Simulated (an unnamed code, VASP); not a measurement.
# Ba4N in VASP and in the unnamed code

Contents of INCAR:

```
SYSTEM = Ba4N
PREC     = Accurate       ! precision mode
ENCUT    = 520            ! plane-wave cutoff, eV
EDIFF    = 1E-6           ! SCF threshold, eV
ISMEAR   = 0              ! smearing method
SIGMA    = 0.1            ! smearing width, eV
LREAL    = .FALSE.        ! projectors in reciprocal space
LASPH    = .TRUE.         ! aspherical terms in the spheres
NELM     = 100            ! most SCF steps
ALGO     = Normal         ! electronic algorithm
ISIF     = 2              ! what is computed and relaxed
LWAVE    = .FALSE.        ! write WAVECAR
LCHARG   = .TRUE.         ! write CHGCAR
GGA      = PE             ! functional
LELF     = .TRUE.         ! ELF
LVHAR    = .TRUE.       
NBANDS   = 30             ! bands
```

KPOINTS

```
Automatic mesh
0
G
  4 4 4
  0 0 0
```

POSCAR

```
Ba4N
1.0
    5.4987344400      0.0000000000      0.0000000000
    0.0000000000      5.4987344400      0.0000000000
    0.0000000000      0.0000000000      5.4987344400
Ba N
4 1
Direct
    0.0000000000      0.5000000000      0.5000000000
    0.5000000000      0.0000000000      0.5000000000
    0.5000000000      0.5000000000      0.0000000000
    0.0000000000      0.0000000000      0.0000000000
    0.5000000000      0.5000000000      0.5000000000
```

Input for the unnamed code:

```yaml
crystal:
  lattice:
    - [5.49873444, 0.0, 0.0]
    - [0.0, 5.49873444, 0.0]
    - [0.0, 0.0, 5.49873444]
  atoms:
    - { symbol: Ba, position: [0.0, 0.5, 0.5] }
    - { symbol: Ba, position: [0.5, 0.0, 0.5] }
    - { symbol: Ba, position: [0.5, 0.5, 0.0] }
    - { symbol: Ba, position: [0.0, 0.0, 0.0] }
    - { symbol: "N", position: [0.5, 0.5, 0.5] }
basis:
  ecutwfc: 420
kpoints:
  mp_grid: { grid: [4, 4, 4] }
hamiltonian:
  xc: pbe
scf:
  occupations: { method: gaussian, width: 0.1 }
  lower_state_search: "off"
output:
  forces: true
  stress: true
  eigenvalues: true
```

Alike in both runs: task single point; functional PBE; k mesh 4 × 4 × 4; occupations gaussian, width 0.1 eV; no spin polarisation.

```csv
,VASP,unnamed code
version,VASP 6.6.1,unnamed code
potentials or method,"VASP PAW PBE potentials, release 64 (Ba_sv, N)","scalar-relativistic, plane waves, PAW"
plane-wave cutoff (eV),520,420
valence electrons in the cell,45,45
```

```csv
,VASP,unnamed code,unnamed code less VASP
gap on the k mesh at the Fermi level (eV),none,none,-
pressure (GPa),7.0,6.0,-1.00
```

A gap of «none» marks a metal or a gap that the smearing closes.

Spin-orbit coupling is off throughout.

Cost of the runs:

- unnamed code: 21 s of wall time on 1 thread of an Intel Xeon Platinum 8488C (Sapphire Rapids), started by `dft run input.yaml --threads 1 --pin off --max-ram 2048MiB --backend cpu --events-out ev --progress --plain --runs-dir out`.

Each time is that of a single run on a shared host, so it is rough. A time includes anything else that the run computed. The unnamed code was a development build. These times show the scale of the cost.
